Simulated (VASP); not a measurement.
# GaN (Cm) in VASP: further runs, part 2 of 2

VASP 6.6.1.

**3. Single point, PBEsol (atom 1 (Ga) moved by (-0.300, +0.000) A along [1 1 0] and z)**

The input, INCAR:

```
PREC = Accurate
ENCUT = 520
EDIFF = 1E-7
ISMEAR = 0
SIGMA = 0.05
LREAL = F
LASPH = T
NELM = 100
ALGO = Normal
ISIF = 2
LWAVE = F
LCHARG = F
GGA = PS
NBANDS = 16
```

The input, KPOINTS:

```
regular mesh
0
Gamma
  10 10 10
```

The input, POSCAR:

```
GaN
1.0
    0.0000000000      2.2535006075      2.2535006075
    2.2535006075      0.0000000000      2.2535006075
    2.2535006075      2.2535006075      0.0000000000
Ga N
1 1
Direct
    0.0000000000      0.0000000000     -0.0941344474
    0.7500000000      0.7500000000      0.7500000000
```

Potentials or basis: VASP PAW PBE potentials, release 64 (Ga_d, N).

On the command line:

```bash
cat potpaw_PBE.64/Ga_d/POTCAR potpaw_PBE.64/N/POTCAR > POTCAR
mpirun -np 1 vasp_std > vasp.out
```

OUTCAR:

```text
PREC = Accurate
   ENCUT = 520
   EDIFF = 1E-7
   ISMEAR = 0
   LREAL = F
   LASPH = T
   NELM = 100
   ISIF = 2
   GGA = PS

 ion  position               nearest neighbor table
   1  0.000  0.000  0.906-   2 1.72   2 1.97   2 1.97   2 2.20
   2  0.750  0.750  0.750-   1 1.72   1 1.97   1 1.97   1 2.20

  LATTYP: Found a face centered cubic cell.
 ALAT       =     4.5070012150

  Lattice vectors:

 A1 = (   0.0000000000,   2.2535006075,   2.2535006075)
 A2 = (   2.2535006075,   0.0000000000,   2.2535006075)
 A3 = (   2.2535006075,   2.2535006075,   0.0000000000)

Analysis of symmetry for initial positions (statically):
=====================================================================
 Subroutine PRICEL returns:
 Original cell was already a primitive cell.

 Routine SETGRP: Setting up the symmetry group for a
 face centered cubic supercell.

 Subroutine GETGRP returns: Found  2 space group operations
 (whereof  2 operations were pure point group operations)
 out of a pool of 48 trial point group operations.

The static configuration has the point symmetry C_1h.

Analysis of symmetry for dynamics (positions and initial velocities):
=====================================================================
 Subroutine PRICEL returns:
 Original cell was already a primitive cell.

 Routine SETGRP: Setting up the symmetry group for a
 face centered cubic supercell.

 Subroutine GETGRP returns: Found  2 space group operations
 (whereof  2 operations were pure point group operations)
 out of a pool of 48 trial point group operations.

The dynamic configuration has the point symmetry C_1h.

 Subroutine INISYM returns: Found  2 space group operations
 (whereof  2 operations are pure point group operations),
 and found     1 'primitive' translations

----------------------------------------------------------------------------------------

                                     Primitive cell

  volume of cell :      22.8877

[... 107 lines left out ...]
     AMIX     =   0.40;   BMIX     =  1.00
     AMIX_MAG =   1.60;   BMIX_MAG =  1.00
  volume/ion in A,a.u.               =      11.44        77.23
  Fermi-wavevector in a.u.,A,eV,Ry     =   1.511117  2.855596 31.068543  2.283473
  Thomas-Fermi vector in A             =   2.621216
   LORBIT       =      0    0 simple, 1 ext, 2 COOP (PROOUT), +10 PAW based schemes
   GGA     = PS    functional components
   LHFCALC =     F    Hartree Fock is set to
   AEXX    =    0.0000 exact exchange contribution
   IVDW    =     0    specifies the selected vdW correction
   LEPSILON=     F    determine dielectric tensor
   LRPA    =     F    only Hartree local field effects (RPA)
 non-spin polarized calculation
 Gauss-broadening in eV      SIGMA  =   0.05
  energy-cutoff  :      520.00
  volume of cell :       22.89
 maximum number of plane-waves:       636
   NGX = 11   NGY = 11   NGZ = 11

 number of electron      18.0000002 magnetization

 Free energy of the ion-electron system (eV)
  ---------------------------------------------------
  ext. energy  EPLUGINS =         0.00000000
  ---------------------------------------------------
  free energy    TOTEN  =       -12.54227297 eV

  energy without entropy =      -12.54227297  energy(sigma->0) =      -12.54227297

 E-fermi :   5.7360     XC(G=0): -11.8950

 val. band max:        5.4730837910   @ k =   0.0000   0.0000   0.0000
 cond. band min:       6.8578264436   @ k =   0.0000   0.0000   0.0000
 fundamental gap:      1.3847426525
 Fermi energy:         5.7359744994

 k-point     1 :       0.0000    0.0000    0.0000
  band No.  band energies     occupation
      1     -11.1059      2.00000
      2      -8.4349      2.00000
      3      -8.3882      2.00000
      4      -8.2127      2.00000
      5      -8.1037      2.00000
      6      -8.0863      2.00000
[... 433 lines left out ...]
      3      -8.3189      2.00000
      4      -8.1454      2.00000
      5      -8.0739      2.00000
      6      -7.9678      2.00000
[... 8 lines left out ...]
     15      23.5661      0.00000
     16      23.8521      0.00000

 [... further k-points ...]

------------------------ aborting loop because EDIFF is reached ----------------------------------------

  FORCE on cell =-STRESS in cart. coord.  units (eV):
  Direction    XX          YY          ZZ          XY          YZ          ZX
  --------------------------------------------------------------------------------------
  -------------------------------------------------------------------------------------
  Total        0.7706696      0.7706696      1.8784588      1.5898763      2.0835210      2.0835194
  in kB       53.9480562     53.9480562    131.4949982    111.2937770    145.8496664    145.8495484
  external PRESSURE =      79.7970369 kB  Pullay stress =       0.0000000 kB

 VOLUME and BASIS-vectors are now :
 -----------------------------------------------------------------------------
  energy-cutoff  :      520.00
  volume of cell :       22.89
      direct lattice vectors                 reciprocal lattice vectors
     0.000000000  2.253500607  2.253500607    -0.221877020  0.221877020  0.221877020
     2.253500607  0.000000000  2.253500607     0.221877020 -0.221877020  0.221877020
     2.253500607  2.253500607  0.000000000     0.221877020  0.221877020 -0.221877020

 POSITION                                       TOTAL-FORCE (eV/Angst)
 -----------------------------------------------------------------------------------
      2.04137      2.04137      0.00000         2.924020      2.924020      2.512671
      3.38025      3.38025      3.38025        -2.924020     -2.924020     -2.512671
 -----------------------------------------------------------------------------------
    total drift:                                0.000076      0.000076      0.000128

  FREE ENERGIE OF THE ION-ELECTRON SYSTEM (eV)
  ---------------------------------------------------
  free  energy   TOTEN  =       -12.5422729706 eV

  energy  without entropy=      -12.5422729706  energy(sigma->0) =      -12.54227297
```

OSZICAR:

```text
N       E                     dE             d eps       ncg     rms          rms(c)
DAV:   1     0.883723096027E+02    0.88372E+02   -0.84597E+03  9568   0.204E+03
DAV:   2    -0.826511042895E+01   -0.96637E+02   -0.89952E+02 10424   0.340E+02
DAV:   3    -0.144981284353E+02   -0.62330E+01   -0.62085E+01 10552   0.737E+01
DAV:   4    -0.145715404516E+02   -0.73412E-01   -0.73403E-01 11312   0.856E+00
DAV:   5    -0.145725802763E+02   -0.10398E-02   -0.10398E-02 10984   0.920E-01    0.762E+00
DAV:   6    -0.125797811794E+02    0.19928E+01   -0.49577E+00 13848   0.438E+01    0.276E+00
DAV:   7    -0.125658420733E+02    0.13939E-01   -0.31209E-01  9440   0.614E+00    0.177E+00
DAV:   8    -0.125455043674E+02    0.20338E-01   -0.59144E-02 11128   0.316E+00    0.695E-01
DAV:   9    -0.125421479622E+02    0.33564E-02   -0.12381E-02 13072   0.225E+00    0.185E-01
DAV:  10    -0.125423003496E+02   -0.15239E-03   -0.11915E-03  9792   0.354E-01    0.108E-01
DAV:  11    -0.125422721084E+02    0.28241E-04   -0.80217E-05 12832   0.113E-01    0.548E-03
DAV:  12    -0.125422729137E+02   -0.80529E-06   -0.54605E-06 10712   0.272E-02    0.186E-03
DAV:  13    -0.125422729706E+02   -0.56898E-07   -0.24308E-07 11136   0.835E-03
   1 F= -.12542273E+02 E0= -.12542273E+02  d E =-.278287E-16
```

stdout:

```text
POSCAR found type information on POSCAR GaN
 POSCAR found :  2 types and       2 ions
 scaLAPACK will be used
 -----------------------------------------------------------------------------
|                                                                             |
|                                                                             |
|     You enforced a specific xc type in the INCAR file but a different       |
|     I HOPE YOU KNOW WHAT YOU ARE DOING!                                     |
|                                                                             |
 -----------------------------------------------------------------------------

 LDA part: xc-table for (Slater+PW92), standard interpolation
 POSCAR, INCAR and KPOINTS ok, starting setup
 FFT: planning ... GRIDC
 FFT: planning ... GRID_SOFT
 FFT: planning ... GRID
 WAVECAR not read
 entering main loop
```

Run time: 35 s. Hardware: 1 thread of Intel Xeon 6975P-C (Granite Rapids), shared host; peak memory 0.21 GiB.

What came out:

```
Free energy            : -12.5423 eV
Pressure               : 8.0 GPa
Largest force          : 4.839 eV/Å
Band gap on the k mesh : 1.38 eV, direct
```

Forces on the atoms (eV/Å):
```
Ga   2.924  2.924  2.513
N   -2.924 -2.924 -2.513
```

Stress tensor (GPa, compression positive):
```
 5.39 11.13 14.58
11.13  5.39 14.58
14.58 14.58 13.15
```

Caveat: the cell differs from its parent crystal (atom 1 (Ga) moved by (-0.300, +0.000) A along [1 1 0] and z); the PAW data sets were made with another functional, which shifts forces and pressure a little.

**4. Single point, PBEsol (atom 1 (Ga) moved by (-0.150, -0.300) A along [1 1 0] and z)**

The input, INCAR:

```
SYSTEM = GaN
PREC = Accurate ; ENCUT = 520
EDIFF = 1E-6 ; ISMEAR = 0
SIGMA = 0.05 ; LREAL = .FALSE.
LASPH = .TRUE. ; NELM = 60
ALGO = Normal ; ISIF = 2
LWAVE = .FALSE. ; LCHARG = .FALSE.
GGA = PS ; NBANDS = 16
```

The input, KPOINTS:

```
Automatic mesh
0
G
  10 10 10
  0 0 0
```

Edit POSCAR of step 3 so:

```diff
@@ -8,3 +8,3 @@
 Direct
-    0.0000000000      0.0000000000     -0.0941344474
+   -0.0665631061     -0.0665631061      0.0194958824
     0.7500000000      0.7500000000      0.7500000000
```

On the command line:

```bash
cat potpaw_PBE.64/Ga_d/POTCAR potpaw_PBE.64/N/POTCAR > POTCAR
mpirun -np 1 vasp_std > vasp.out
```

It took 35 s on 1 thread of Intel Xeon 6975P-C (Granite Rapids), shared host; peak memory 0.21 GiB.

Results (log left out):

```yaml
Free_energy: -12.2276 eV
Pressure: 13.0 GPa
Largest_force: 6.782 eV/Å
Band_gap_on_the_k_mesh: 1.42 eV, direct
```

Forces in eV/Å, atoms in the order of the input:
```
Ga   3.728  3.728  4.265
N   -3.728 -3.728 -4.265
```

Stress tensor (GPa, compression positive):
```
16.80 23.96 16.88
23.96 16.80 16.88
16.88 16.88  5.35
```

Levels at points of the mesh, in eV from the valence-band top:
| k point | band 5 | band 6 | band 7 | band 8 | band 9 | band 10 | band 11 | band 12 | band 13 | band 14 |
| --- | --- | --- | --- | --- | --- | --- | --- | --- | --- | --- |
| (0.00, 0.00, 0.00) | -13.63 | -13.59 | -1.24 | -0.03 | 0.00 | 1.42 | 9.76 | 9.91 | 11.15 | 16.74 |
| (0.50, 0.00, 0.00) | -13.56 | -12.07 | -6.87 | -2.07 | -0.49 | 3.92 | 8.01 | 8.65 | 11.34 | 14.73 |
| (0.00, 0.00, 0.50) | -13.54 | -12.16 | -7.54 | -1.84 | -0.46 | 4.07 | 8.18 | 8.52 | 11.95 | 14.58 |
| (0.50, 0.50, 0.50) | -13.54 | -12.13 | -8.24 | -1.65 | -0.94 | 4.72 | 8.26 | 9.63 | 11.34 | 14.69 |
| (0.50, 0.50, 0.00) | -13.52 | -11.55 | -6.31 | -3.37 | -2.73 | 2.74 | 6.32 | 10.94 | 12.95 | 14.48 |
| (0.00, 0.50, 0.50) | -13.52 | -11.80 | -6.65 | -2.88 | -2.69 | 2.60 | 5.82 | 10.96 | 13.45 | 14.48 |

Caveat: the cell differs from its parent crystal (atom 1 (Ga) moved by (-0.150, -0.300) A along [1 1 0] and z); the PAW data sets were made with another functional, which shifts forces and pressure a little.

**5. Single point, PBEsol (atom 1 (Ga) moved by (-0.150, +0.300) A along [1 1 0] and z)**

The input, INCAR:

```
  PREC = Accurate
  ENCUT = 520
  EDIFF = 1E-7
  ISMEAR = 0
  SIGMA = 0.05
  LREAL = False
  LASPH = True
  NELM = 60
  ALGO = Normal
  ISIF = 2
  LWAVE = False
  LCHARG = True
  GGA = PS
  LELF = True
  LVHAR = True
  NBANDS = 16
```

The input, KPOINTS:

```
regular mesh
0
Gamma
  10 10 10
```

Edit POSCAR of step 4 so:

```diff
@@ -8,3 +8,3 @@
 Direct
-   -0.0665631061     -0.0665631061      0.0194958824
+    0.0665631061      0.0665631061     -0.1136303298
     0.7500000000      0.7500000000      0.7500000000
```

Potentials or basis: VASP PAW PBE potentials, release 64 (Ga_d, N).

On the command line:

```bash
cat potpaw_PBE.64/Ga_d/POTCAR potpaw_PBE.64/N/POTCAR > POTCAR
mpirun -np 1 vasp_std > vasp.out
```

OUTCAR:

```text
PREC = Accurate
   ENCUT = 520
   EDIFF = 1E-7
   ISMEAR = 0
   LREAL = False
   LASPH = True
   NELM = 60
   ISIF = 2
   GGA = PS

 ion  position               nearest neighbor table
   1  0.067  0.067  0.886-   2 1.80   2 1.80   2 2.03   2 2.25
   2  0.750  0.750  0.750-   1 1.80   1 1.80   1 2.03   1 2.25

  LATTYP: Found a face centered cubic cell.
 ALAT       =     4.5070012150

  Lattice vectors:

 A1 = (   0.0000000000,   2.2535006075,   2.2535006075)
 A2 = (   2.2535006075,   0.0000000000,   2.2535006075)
 A3 = (   2.2535006075,   2.2535006075,   0.0000000000)

Analysis of symmetry for initial positions (statically):
=====================================================================
 Subroutine PRICEL returns:
 Original cell was already a primitive cell.

 Routine SETGRP: Setting up the symmetry group for a
 face centered cubic supercell.

 Subroutine GETGRP returns: Found  2 space group operations
 (whereof  2 operations were pure point group operations)
 out of a pool of 48 trial point group operations.

The static configuration has the point symmetry C_1h.

Analysis of symmetry for dynamics (positions and initial velocities):
[... 159 lines left out ...]
 E-fermi :   5.7456     XC(G=0): -11.8978

 val. band max:        5.4793000334   @ k =   0.0000   0.0000   0.0000
 cond. band min:       6.8730650769   @ k =   0.0000   0.0000   0.0000
 fundamental gap:      1.3937650435
 Fermi energy:         5.7456215784

 k-point     1 :       0.0000    0.0000    0.0000
  band No.  band energies     occupation
      1     -11.0846      2.00000
      2      -8.5036      2.00000
      3      -8.3676      2.00000
      4      -8.1625      2.00000
      5      -8.1196      2.00000
      6      -8.0843      2.00000
[... 433 lines left out ...]
      3      -8.3207      2.00000
      4      -8.1302      2.00000
      5      -8.1096      2.00000
      6      -7.9612      2.00000
[... 8 lines left out ...]
     15      23.3294      0.00000
     16      23.6393      0.00000

 [... further k-points ...]

------------------------ aborting loop because EDIFF is reached ----------------------------------------

  FORCE on cell =-STRESS in cart. coord.  units (eV):
  Direction    XX          YY          ZZ          XY          YZ          ZX
  --------------------------------------------------------------------------------------
  -------------------------------------------------------------------------------------
  Total        1.4715428      1.4715428      0.0120402     -2.1821516      0.0373623      0.0373626
  in kB      103.0102542    103.0102542      0.8428348   -152.7539566      2.6154163      2.6154411
  external PRESSURE =      68.9544477 kB  Pullay stress =       0.0000000 kB

 VOLUME and BASIS-vectors are now :
 -----------------------------------------------------------------------------
  energy-cutoff  :      520.00
  volume of cell :       22.89
      direct lattice vectors                 reciprocal lattice vectors
     0.000000000  2.253500607  2.253500607    -0.221877020  0.221877020  0.221877020
     2.253500607  0.000000000  2.253500607     0.221877020 -0.221877020  0.221877020
     2.253500607  2.253500607  0.000000000     0.221877020  0.221877020 -0.221877020

 POSITION                                       TOTAL-FORCE (eV/Angst)
 -----------------------------------------------------------------------------------
      2.14743      2.14743      0.30000         0.069784      0.069784     -2.879321
      3.38025      3.38025      3.38025        -0.069784     -0.069784      2.879321
 -----------------------------------------------------------------------------------
    total drift:                               -0.000120     -0.000120      0.000123

  FREE ENERGIE OF THE ION-ELECTRON SYSTEM (eV)
  ---------------------------------------------------
  free  energy   TOTEN  =       -12.6083469590 eV

  energy  without entropy=      -12.6083469590  energy(sigma->0) =      -12.60834696
```

It took 40 s on 1 thread of Intel Xeon 6975P-C (Granite Rapids), shared host; peak memory 0.22 GiB.

What came out:

```
Free energy            : -12.6083 eV
Pressure               : 6.9 GPa
Largest force          : 2.881 eV/Å
Band gap on the k mesh : 1.39 eV, direct
```

Forces on the atoms (eV/Å):
```
Ga   0.070  0.070 -2.879
N   -0.070 -0.070  2.879
```

Stress tensor (GPa, compression positive):
```
 10.30 -15.28   0.26
-15.28  10.30   0.26
  0.26   0.26   0.08
```

Levels at points of the mesh, in eV from the valence-band top:
```
           k point  band 7  band 8  band 9  band 10  band 11  band 12
(0.00, 0.00, 0.00)   -1.14   -0.24    0.00     1.39     9.87    10.16
(0.50, 0.00, 0.00)   -7.94   -1.91   -0.58     4.36     8.05     9.16
(0.00, 0.00, 0.50)   -6.60   -1.87   -0.80     3.86     8.01     8.86
(0.50, 0.50, 0.50)   -7.23   -2.25   -0.45     4.09     7.90     9.04
(0.50, 0.50, 0.00)   -6.36   -3.55   -2.62     2.75     6.24    10.96
(0.00, 0.50, 0.50)   -6.72   -3.12   -2.51     2.60     5.76    11.00
```

Caveat: the cell differs from its parent crystal (atom 1 (Ga) moved by (-0.150, +0.300) A along [1 1 0] and z); the PAW data sets were made with another functional, which shifts forces and pressure a little.
